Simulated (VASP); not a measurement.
# Mo6H in VASP: relaxation of the atoms with PBE

Aim: the relaxation of the atoms of Mo6H with PBE.

Program: VASP 6.6.1. These are calculated values, not measurements. Logs are shortened: lines on timing, memory, paths and dates and some standing lists are left out, and cuts for length are marked.

## 1. The cell of the first run

The cell holds a slab with vacuum, 7 atoms: a = 4.470 Å, b = 4.470 Å, c = 19.760 Å, α = 90.00°, β = 90.00°, γ = 120.00°.

## 2. Relaxation of the atoms, PBE

Contents of INCAR:

```
SYSTEM = Mo6H
PREC = Accurate ; ENCUT = 520
EDIFF = 1E-6 ; ISMEAR = 0
SIGMA = 0.1 ; LREAL = .FALSE.
LASPH = .TRUE. ; NELM = 60
ALGO = Normal ; ISIF = 2
LWAVE = .FALSE. ; LCHARG = .FALSE.
LDIPOL = .TRUE. ; IDIPOL = 3
DIPOL = 0.5 0.5 0.328 ; GGA = PE
IBRION = 2 ; NSW = 36
EDIFFG = -0.025 ; KPAR = 4
```

Contents of KPOINTS:

```
Automatic mesh
0
G
  6 6 1
  0 0 0
```

Contents of POSCAR:

```
Mo6H
1.0
    4.4695765307      0.0000000000      0.0000000000
   -2.2347882654      3.8707668198      0.0000000000
    0.0000000000      0.0000000000     19.7595667350
Mo H
6 1
Selective dynamics
Direct
    0.6666666667      0.3333333333      0.2024335884  F F F
    0.3333333333      0.6666666667      0.2486060831  F F F
    0.0000000000      0.0000000000      0.2947785777  F F F
    0.6666666667      0.3333333333      0.3368821116  F F F
    0.3333333333      0.6666666667      0.3779725564  F F F
    0.0000000000      0.0000000000      0.4180034333  F F F
    0.8888888889      0.4444444444      0.4206839688  F F T
```

Potentials or basis: VASP PAW PBE potentials, release 64 (Mo_sv, H).

Launch:

```sh
cat potpaw_PBE.64/Mo_sv/POTCAR potpaw_PBE.64/H/POTCAR > POTCAR
mpirun -np 4 vasp_std > vasp.out
```

OUTCAR:

```text
SYSTEM = Mo6H
   PREC = Accurate
   ENCUT = 520
   EDIFF = 1E-6
   ISMEAR = 0
   LREAL = .FALSE.
   LASPH = .TRUE.
   NELM = 60
   ISIF = 2
   GGA = PE
   IBRION = 2
   NSW = 36
   EDIFFG = -0.025

 ion  position               nearest neighbor table
   1  0.667  0.333  0.202-   4 2.66   2 2.74   2 2.74   2 2.74   3 3.16   3 3.16   3 3.16
   2  0.333  0.667  0.249-   5 2.56   3 2.74   3 2.74   3 2.74   1 2.74   1 2.74   1 2.74   4 3.11
                             4 3.11   4 3.11
   3  0.000  0.000  0.295-   6 2.43   4 2.71   4 2.71   4 2.71   2 2.74   2 2.74   2 2.74   5 3.06
                             5 3.06   5 3.06   1 3.16   1 3.16   1 3.16
   4  0.667  0.333  0.337-   7 1.87   1 2.66   5 2.71   5 2.71   5 2.71   3 2.71   3 2.71   3 2.71
                             6 3.04   6 3.04   6 3.04   2 3.11   2 3.11   2 3.11
   5  0.333  0.667  0.378-   7 1.92   2 2.56   6 2.70   6 2.70   6 2.70   4 2.71   4 2.71   4 2.71
                             3 3.06   3 3.06   3 3.06
   6  0.000  0.000  0.418-   3 2.43   5 2.70   5 2.70   5 2.70   4 3.04   4 3.04   4 3.04
   7  0.889  0.444  0.421-   4 1.87   5 1.92

  LATTYP: Found a hexagonal cell.
 ALAT       =     4.4695765307
 C/A-ratio  =     4.4209035463

  Lattice vectors:

 A1 = (   4.4695765307,   0.0000000000,   0.0000000000)
 A2 = (  -2.2347882654,   3.8707668198,   0.0000000000)
 A3 = (   0.0000000000,   0.0000000000,  19.7595667350)

Analysis of symmetry for initial positions (statically):
=====================================================================
 Subroutine PRICEL returns:
 Original cell was already a primitive cell.

 Routine SETGRP: Setting up the symmetry group for a
 hexagonal supercell.

 Subroutine GETGRP returns: Found  2 space group operations
 (whereof  2 operations were pure point group operations)
 out of a pool of 24 trial point group operations.

The static configuration has the point symmetry C_1h.

Analysis of symmetry for dynamics (positions and initial velocities):
=====================================================================
 Subroutine PRICEL returns:
 Original cell was already a primitive cell.

 Routine SETGRP: Setting up the symmetry group for a
 hexagonal supercell.

 Subroutine GETGRP returns: Found  2 space group operations
 (whereof  2 operations were pure point group operations)
 out of a pool of 24 trial point group operations.

The dynamic configuration has the point symmetry C_1h.

Analysis of constrained symmetry for selective dynamics:
=====================================================================
 Subroutine PRICEL returns:
 Original cell was already a primitive cell.

 Routine SETGRP: Setting up the symmetry group for a
 hexagonal supercell.

 Subroutine GETGRP returns: Found  2 space group operations
 (whereof  2 operations were pure point group operations)
 out of a pool of 24 trial point group operations.

The constrained configuration has the point symmetry C_1h.

 Subroutine INISYM returns: Found  2 space group operations
 (whereof  2 operations are pure point group operations),
 and found     1 'primitive' translations

----------------------------------------------------------------------------------------

                                     Primitive cell

  volume of cell :     341.8541

  direct lattice vectors                    reciprocal lattice vectors
     4.469576531  0.000000000  0.000000000     0.223734842  0.129173371  0.000000000
    -2.234788265  3.870766820  0.000000000     0.000000000  0.258346743  0.000000000
     0.000000000  0.000000000 19.759566735     0.000000000  0.000000000  0.050608397

  length of vectors
     4.469576531  4.469576531 19.759566735     0.258346743  0.258346743  0.050608397

  position of ions in fractional coordinates (direct lattice)
     0.666666667  0.333333333  0.202433588
     0.333333333  0.666666667  0.248606083
     0.000000000  0.000000000  0.294778578
     0.666666667  0.333333333  0.336882112
     0.333333333  0.666666667  0.377972556
     0.000000000  0.000000000  0.418003433
     0.888888889  0.444444444  0.420683969

  ion indices of the primitive-cell ions
   primitive index   ion index
                 1           1
                 2           2
                 3           3
                 4           4
                 5           5
                 6           6
                 7           7

----------------------------------------------------------------------------------------

 KPOINTS: Automatic mesh

Automatic generation of k-mesh.
 Grid dimensions read from file:
 generate k-points for:    6    6    1

 Generating k-lattice:

  Cartesian coordinates                     Fractional coordinates (reciprocal lattice)
     0.037289140  0.021528895  0.000000000     0.166666667  0.000000000  0.000000000
     0.000000000  0.043057790  0.000000000     0.000000000  0.166666667  0.000000000
     0.000000000  0.000000000  0.050608397     0.000000000  0.000000000  1.000000000

  Length of vectors
     0.043057790  0.043057790  0.050608397

  Shift w.r.t. Gamma in fractional coordinates (k-lattice)
     0.000000000  0.000000000  0.000000000

 Subroutine IBZKPT returns following result:
 ===========================================

 Found     13 irreducible k-points:

 Following reciprocal coordinates:
            Coordinates               Weight
  0.000000  0.000000  0.000000      1.000000
  0.166667 -0.000000  0.000000      2.000000
  0.000000  0.166667  0.000000      4.000000
  0.333333  0.000000  0.000000      2.000000
  0.000000  0.333333  0.000000      4.000000
  0.500000 -0.000000  0.000000      1.000000
  0.000000  0.500000  0.000000      2.000000
  0.166667  0.166667  0.000000      4.000000
 -0.166667  0.333333  0.000000      2.000000
  0.333333  0.166667  0.000000      4.000000
 -0.166667  0.500000  0.000000      4.000000
  0.500000  0.333333  0.000000      4.000000
  0.333333  0.333333  0.000000      2.000000
   k-points           NKPTS =     13   k-points in BZ     NKDIM =     13   number of bands    NBANDS=     51
   number of dos      NEDOS =    301   number of ions     NIONS =      7
   total plane-waves  NPLWV = 194400
   dimension x,y,z NGX =    36 NGY =   36 NGZ =  150
   dimension x,y,z NGXF=    72 NGYF=   72 NGZF=  300
   ions per type =               6   1
   NGX,Y,Z   is equivalent  to a cutoff of  13.39, 13.39, 12.62 a.u.
   NGXF,Y,Z  is equivalent  to a cutoff of  26.78, 26.78, 25.24 a.u.
 SYSTEM =  Mo6H
   PREC   = accura    normal or accurate (medium, high low for compatibility)
   ISTART =      0    job   : 0-new  1-cont  2-samecut
   ICHARG =      2    charge: 1-file 2-atom 10-const
   ISPIN  =      1    spin polarized calculation?
   LNONCOLLINEAR =      F non collinear calculations
   LSORBIT =      F    spin-orbit coupling
   LASPH  =      T    aspherical Exc in radial PAW
   ENCUT  =  520.0 eV  38.22 Ry    6.18 a.u.   8.31  8.31 36.74*2*pi/ulx,y,z
   NELM   =     60;   NELMIN=  2; NELMDL= -5     # of ELM steps
   EDIFF  = 0.1E-05   stopping-criterion for ELM
   LREAL  =      F    real-space projection
   EDIFFG = -.3E-01   stopping-criterion for IOM
   NSW    =     36    number of steps for IOM
   IBRION =      2    ionic relax: 0-MD 1-quasi-New 2-CG
   NFREE  =      1    steps in history (QN), initial steepest desc. (CG)
   ISIF   =      2    stress and relaxation
   ISYM   =      2    0-nonsym 1-usesym 2-fastsym
   POTIM  = 0.5000    time-step for ionic-motion
   TEBEG  =    0.0;   TEEND  =   0.0 temperature during run
   PSTRESS=    0.0 pullay stress
   NELECT =      85.0000    total number of electrons
   NUPDOWN=      -1.0000    fix difference up-down
   EMIN   =  10.00;   EMAX   =-10.00  energy-range for DOS
   EFERMI =   0.00;   METHOD = LEGACY
   ISMEAR =     0;   SIGMA  =   0.10  broadening in eV -4-tet -1-fermi 0-gaus
   EFERMI_NEDOS =   21; number of points for ismear=-14 and -15
   IALGO  =     38    algorithm
   IMIX   =      4    mixing-type and parameters
     AMIX     =   0.40;   BMIX     =  1.00
     AMIX_MAG =   1.60;   BMIX_MAG =  1.00
  volume/ion in A,a.u.               =      48.84       329.56
  Fermi-wavevector in a.u.,A,eV,Ry     =   1.029440  1.945359 14.418718  1.059746
  Thomas-Fermi vector in A             =   2.163487
   LORBIT       =      0    0 simple, 1 ext, 2 COOP (PROOUT), +10 PAW based schemes
   GGA     = PE    functional components
   LHFCALC =     F    Hartree Fock is set to
   AEXX    =    0.0000 exact exchange contribution
   IVDW    =     0    specifies the selected vdW correction
   LEPSILON=     F    determine dielectric tensor
   LRPA    =     F    only Hartree local field effects (RPA)
 conjugate gradient relaxation of ions
 non-spin polarized calculation
 Gauss-broadening in eV      SIGMA  =   0.10
  energy-cutoff  :      520.00
  volume of cell :      341.85
 maximum number of plane-waves:      9223
 NGX is ok and might be reduce to    36

--------------------------------------- Ionic step        1  -------------------------------------------

 number of electron      85.0000006 magnetization

 Free energy of the ion-electron system (eV)
  ---------------------------------------------------
  ext. energy  EPLUGINS =         0.00000000
  ---------------------------------------------------
  free energy    TOTEN  =       -62.59039539 eV

  energy without entropy =      -62.54775079  energy(sigma->0) =      -62.56907309

------------------------ aborting loop because EDIFF is reached ----------------------------------------

  FORCE on cell =-STRESS in cart. coord.  units (eV):
  Direction    XX          YY          ZZ          XY          YZ          ZX
  --------------------------------------------------------------------------------------
  -------------------------------------------------------------------------------------
  Total       -4.1076748     -4.3973922      0.2152268      0.2509026      0.0778689      0.1348739
  in kB      -19.2515557    -20.6093824      1.0087095      1.1759124      0.3649502      0.6321174
  external PRESSURE =     -12.9507429 kB  Pullay stress =       0.0000000 kB
[... 63 lines left out ...]
  FREE ENERGIE OF THE ION-ELECTRON SYSTEM (eV)
  ---------------------------------------------------
  free  energy   TOTEN  =       -62.6199222382 eV

  energy  without entropy=      -62.5770568506  energy(sigma->0) =      -62.59848954

 dipolmoment           0.000000      0.000000     -0.002412 electrons x Angstroem

--------------------------------------- Ionic step        3  -------------------------------------------

 number of electron      85.0000006 magnetization

 dipolmoment           0.000000      0.000000      0.003862 electrons x Angstroem

 Free energy of the ion-electron system (eV)
  ---------------------------------------------------
  ext. energy  EPLUGINS =         0.00000000
  ---------------------------------------------------
  free energy    TOTEN  =       -62.65690612 eV

  energy without entropy =      -62.61321225  energy(sigma->0) =      -62.63505919

 E-fermi :   0.8318     XC(G=0):  -4.8994

 val. band max:        0.8301439291   @ k =   0.5000  -0.0000   0.0000
 cond. band min:       0.8584184984   @ k =   0.0000   0.5000   0.0000
 fundamental gap:      0.0282745693
 Fermi energy:         0.8318013335

 k-point     1 :       0.0000    0.0000    0.0000
  band No.  band energies     occupation
      1     -60.3508      2.00000
      2     -60.1081      2.00000
      3     -60.0689      2.00000
      4     -60.0425      2.00000
      5     -59.8915      2.00000
      6     -59.8213      2.00000
[... 691 lines left out ...]
     50       2.1336      0.00000
     51       2.4259      0.00000

------------------------ aborting loop because EDIFF is reached ----------------------------------------

 vacuum level on the upper side and lower side of the slab       (xc-potential included)        -0.243        -0.271

  FORCE on cell =-STRESS in cart. coord.  units (eV):
  Direction    XX          YY          ZZ          XY          YZ          ZX
  --------------------------------------------------------------------------------------
  -------------------------------------------------------------------------------------
  Total       -4.8087744     -4.8159128     -0.9930628      0.0061820      0.0551851      0.0955847
  in kB      -22.5374191    -22.5708747     -4.6542155      0.0289734      0.2586378      0.4479794
  external PRESSURE =     -16.5875031 kB  Pullay stress =       0.0000000 kB

 VOLUME and BASIS-vectors are now :
 -----------------------------------------------------------------------------
  energy-cutoff  :      520.00
  volume of cell :      341.85
      direct lattice vectors                 reciprocal lattice vectors
     4.469576531  0.000000000  0.000000000     0.223734842  0.129173371  0.000000000
    -2.234788265  3.870766820  0.000000000     0.000000000  0.258346743  0.000000000
     0.000000000  0.000000000 19.759566735     0.000000000  0.000000000  0.050608397
[... 13 lines left out ...]
  FREE ENERGIE OF THE ION-ELECTRON SYSTEM (eV)
  ---------------------------------------------------
  free  energy   TOTEN  =       -62.6569061165 eV

  energy  without entropy=      -62.6132122542  energy(sigma->0) =      -62.63505919

 reached required accuracy - stopping structural energy minimisation

 vacuum level on the upper side and lower side of the slab         4.355         4.326
```

Wall time 10 min (4 MPI ranks of Intel Xeon Platinum 8259CL at 2.50GHz (Skylake/Cascade Lake), shared host); peak memory 0.58 GiB.

What came out:

```yaml
Free_energy: -62.6569 eV
Energy_gained_by_relaxing: 9.5 meV/atom
Ionic_steps: 3
Band_gap_on_the_k_mesh: zero (an odd number of electrons rules out a gap without spin polarisation)
```

Step by step:
```tsv
step	energy change (eV)	largest force on free atoms (eV/Å)	pressure (GPa)
1	0.0000	0.8445	-1.30
2	-0.0295	0.6087	-1.39
3	-0.0665	0.0247	-1.66
```

Final structure:
```
CELL_PARAMETERS angstrom
4.46958 0.00000 0.00000
-2.23479 3.87077 0.00000
0.00000 0.00000 19.75957
ATOMIC_POSITIONS crystal
Mo 0.66667 0.33333 0.20243
Mo 0.33333 0.66667 0.24861
Mo 0.00000 0.00000 0.29478
Mo 0.66667 0.33333 0.33688
Mo 0.33333 0.66667 0.37797
Mo 0.00000 0.00000 0.41800
H 0.88889 0.44444 0.42893
```

Levels at points of the mesh, in eV from the Fermi level:
```tsv
k point	band 39	band 40	band 41	band 42	band 43	band 44	band 45	band 46	band 47	band 48
(0.00, 0.00, 0.00)	-1.31	-1.23	-1.21	-1.03	-0.14	1.00	1.10	1.24	1.24	1.42
(0.50, 0.00, 0.00)	-1.31	-0.79	-0.40	0.00	0.04	0.16	0.59	1.15	1.37	1.61
(0.00, 0.50, 0.00)	-1.48	-1.05	-0.57	-0.18	0.03	0.10	0.61	1.20	1.35	1.44
```

The gap in the log of VASP goes by the Fermi energy; the results here count the filled bands.